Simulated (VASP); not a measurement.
# Sb2Te2O3 (R-3m) in VASP: a series of runs, part 2 of 2

VASP 6.6.1. The steps go on from the part before.

## Step 3: Relaxation of cell and atoms, PBE

This run uses another cell than the first one, of 21.29 Å³/atom.

INCAR reads:

```
SYSTEM = Sb2Te2O3
PREC     = Accurate       ! precision mode
ENCUT    = 600            ! plane-wave cutoff, eV
EDIFF    = 1E-7           ! SCF threshold, eV
ISMEAR   = 0              ! smearing method
SIGMA    = 0.15           ! smearing width, eV
LREAL    = .FALSE.        ! projectors in reciprocal space
LASPH    = .TRUE.         ! aspherical terms in the spheres
NELM     = 120            ! most SCF steps
ALGO     = Normal         ! electronic algorithm
ISIF     = 3              ! what is computed and relaxed
LWAVE    = .FALSE.        ! write WAVECAR
LCHARG   = .FALSE.        ! write CHGCAR
GGA      = PE             ! functional
IBRION   = 2              ! ionic algorithm
NSW      = 36             ! ionic steps
EDIFFG   = -0.08          ! ionic threshold
GGA_COMPAT= .FALSE.      
NELMIN   = 4
```

KPOINTS reads:

```
regular mesh
0
G
  3 3 3
  0 0 0
```

POSCAR reads:

```
Sb2Te2O3
1.0
    3.0417708200      1.7561672000      4.6499483800
   -3.0417708200      1.7561672000      4.6499483800
    0.0000000000     -3.5123344000      4.6499483800
Sb Te O
2 2 3
Direct
    0.5000000000      0.5000000000      0.5000000000
    0.0000000000      0.0000000000      0.0000000000
    0.7204471800      0.7204471800      0.7204471800
    0.2795528200      0.2795528200      0.2795528200
    0.0000000000      0.0000000000      0.5000000000
    0.5000000000      0.0000000000      0.0000000000
    0.0000000000      0.5000000000      0.0000000000
```

Potentials or basis: VASP PAW PBE potentials, release 64 (Sb, Te, O).

The run is started by

```
cat potpaw_PBE.64/Sb/POTCAR potpaw_PBE.64/Te/POTCAR potpaw_PBE.64/O/POTCAR > POTCAR
mpirun -np 1 vasp_std > vasp.out
```

OUTCAR:

```text
SYSTEM = Sb2Te2O3
   PREC = Accurate
   ENCUT = 600
   EDIFF = 1E-7
   ISMEAR = 0
   LREAL = .FALSE.
   LASPH = .TRUE.
   NELM = 120
   ISIF = 3
   GGA = PE
   IBRION = 2
   NSW = 36
   EDIFFG = -0.08
   NELMIN = 4

 ion  position               nearest neighbor table
   1  0.500  0.500  0.500-   3 3.08   4 3.08
   2  0.000  0.000  0.000-   3 3.59   4 3.59   3 3.59   3 3.59   4 3.59   4 3.59
   3  0.720  0.720  0.720-   5 2.36   6 2.36   7 2.36   1 3.08   2 3.59   2 3.59   2 3.59
   4  0.280  0.280  0.280-   5 2.36   6 2.36   7 2.36   1 3.08   2 3.59   2 3.59   2 3.59
   5  0.000  0.000  0.500-   3 2.36   4 2.36
   6  0.500  0.000  0.000-   3 2.36   4 2.36
   7  0.000  0.500  0.000-   3 2.36   4 2.36

  LATTYP: Found a trigonal (rhomboedric) cell.
 ALAT       =     5.8273933188
 COS(alpha) =     0.4550780389

  Lattice vectors:

[... 458 lines left out ...]

  energy  without entropy=      -29.4218797718  energy(sigma->0) =      -29.45251468

[... ionic steps 4 to 8 ...]

--------------------------------------- Ionic step        9  -------------------------------------------

 number of electron      39.9999999 magnetization

------------------------ aborting loop because EDIFF is reached ----------------------------------------
[... 77 lines left out ...]
--------------------------------------- Ionic step       11  -------------------------------------------

 number of electron      40.0000003 magnetization

 Free energy of the ion-electron system (eV)
  ---------------------------------------------------
  ext. energy  EPLUGINS =         0.00000000
  ---------------------------------------------------
  free energy    TOTEN  =       -29.92562395 eV

  energy without entropy =      -29.89186362  energy(sigma->0) =      -29.90874378

 E-fermi :   8.5271     XC(G=0): -10.7108

 val. band max:        8.5065724807   @ k =   0.3333   0.3333   0.0000
 cond. band min:       9.0212956666   @ k =   0.3333   0.3333   0.0000
 fundamental gap:      0.5147231858
 Fermi energy:         8.5271461965

 k-point     1 :       0.0000    0.0000    0.0000
  band No.  band energies     occupation
      1     -11.1200      2.00000
      2      -9.4142      2.00000
      3      -9.4142      2.00000
      4      -3.8704      2.00000
      5      -3.4867      2.00000
      6      -0.0601      2.00000
[... 185 lines left out ...]
  FREE ENERGIE OF THE ION-ELECTRON SYSTEM (eV)
  ---------------------------------------------------
  free  energy   TOTEN  =       -29.9256239501 eV

  energy  without entropy=      -29.8918636183  energy(sigma->0) =      -29.90874378

 reached required accuracy - stopping structural energy minimisation
```

CONTCAR:

```text
Sb2Te2O3
   1.00000000000000
     2.7187025629068953    1.5696436553421782    4.8681911915513068
    -2.7187025629068953    1.5696436553421782    4.8681911915513068
     0.0000000000000000   -3.1392873106843564    4.8681911915513068
  Sb              Te              O
     2     2     3
Direct
     0.5000000000000000    0.5000000000000000    0.5000000000000000
     0.0000000000000000    0.0000000000000000    0.0000000000000000
     0.7251614577406613    0.7251614577406613    0.7251614577406613
     0.2748385422593386    0.2748385422593386    0.2748385422593386
     0.0000000000000000    0.0000000000000000    0.5000000000000000
     0.5000000000000000    0.0000000000000000    0.0000000000000000
     0.0000000000000000    0.5000000000000000    0.0000000000000000

  0.00000000E+00  0.00000000E+00  0.00000000E+00
  0.00000000E+00  0.00000000E+00  0.00000000E+00
  0.00000000E+00  0.00000000E+00  0.00000000E+00
  0.00000000E+00  0.00000000E+00  0.00000000E+00
  0.00000000E+00  0.00000000E+00  0.00000000E+00
  0.00000000E+00  0.00000000E+00  0.00000000E+00
  0.00000000E+00  0.00000000E+00  0.00000000E+00
```

It took 13 min on 1 thread of Intel Xeon 8481C, shared host; peak memory 0.35 GiB.

Results:

| Property | Result |
| --- | --- |
| Free energy | -29.9256 eV |
| Relaxed volume | 17.81 Å³/atom |
| Relaxed cell | a = 5.793 Å, b = 5.793 Å, c = 5.793 Å, α = 55.98°, β = 55.98°, γ = 55.98° |
| Space group after relaxing (to 0.1 Å) | R-3m (No. 166) |
| Energy gained by relaxing | 169.6 meV/atom |
| Ionic steps | 11 |
| Pressure after relaxing | -0.2 GPa |
| Largest force after relaxing | 0.038 eV/Å |
| Band gap on the k mesh | zero (bands 20 and 21 overlap by 0.96 eV) |

Forces on the atoms (eV/Å):
```
Sb   0.000  0.000  0.000
Sb   0.000  0.000  0.000
Te   0.000  0.000  0.038
Te   0.000  0.000 -0.038
O    0.000  0.000  0.000
O    0.000  0.000  0.000
O    0.000  0.000  0.000
```

Stress tensor (GPa, compression positive):
```
-0.40  0.00  0.00
 0.00 -0.40  0.00
 0.00  0.00  0.30
```

Step by step:
```
step  energy change (eV)  largest force (eV/Å)  pressure (GPa)  volume (Å³)
   1              0.0000                0.9515           -9.55       149.04
   2             -0.6775                0.6993            4.40       123.31
   3             -0.7446                0.2262            0.21       128.49
   4             -0.9600                0.1439            0.70       125.67
   5             -0.9600                0.5704            5.91       116.33
   6             -1.1211                0.0280            2.01       121.90
   7             -1.1335                0.1821            3.02       120.04
   8             -1.1322                0.7199           -2.44       126.38
   9             -1.1672                0.4543            0.14       123.12
  10             -1.1850                0.1747           -0.08       124.14
  11             -1.1870                0.0385           -0.16       124.65
```

Final structure:
```
Sb Te O
1.0
     2.71870    1.56964    4.86819
    -2.71870    1.56964    4.86819
     0.00000   -3.13929    4.86819
Sb Te O
2 2 3
Cartesian
  0.0000 0.0000 7.3023
  0.0000 0.0000 0.0000
  0.0000 0.0000 10.5907
  0.0000 0.0000 4.0139
  0.0000 -1.5696 2.4341
  1.3594 0.7848 2.4341
  -1.3594 0.7848 2.4341
```

Levels at points of the mesh, in eV from the Fermi level:
```tsv
k point	band 18	band 19	band 20	band 21	band 22	band 23
(0.00, 0.00, 0.00)	-2.15	-0.61	-0.61	-0.42	-0.27	2.66
```

Caveat: the k points lie up to 0.47 Å⁻¹ apart in the final cell, too coarse for converged energies and pressures of a metal; the volume moved by over 15 % at a fixed basis, so the end points are rough; spin-orbit coupling is left out, which moves the levels of the heavy elements; the relaxation stopped at a loose force limit of 0.08 eV/Å, so its end isn't a converged minimum.

The gap in the log of VASP goes by the Fermi energy; the results here count the filled bands.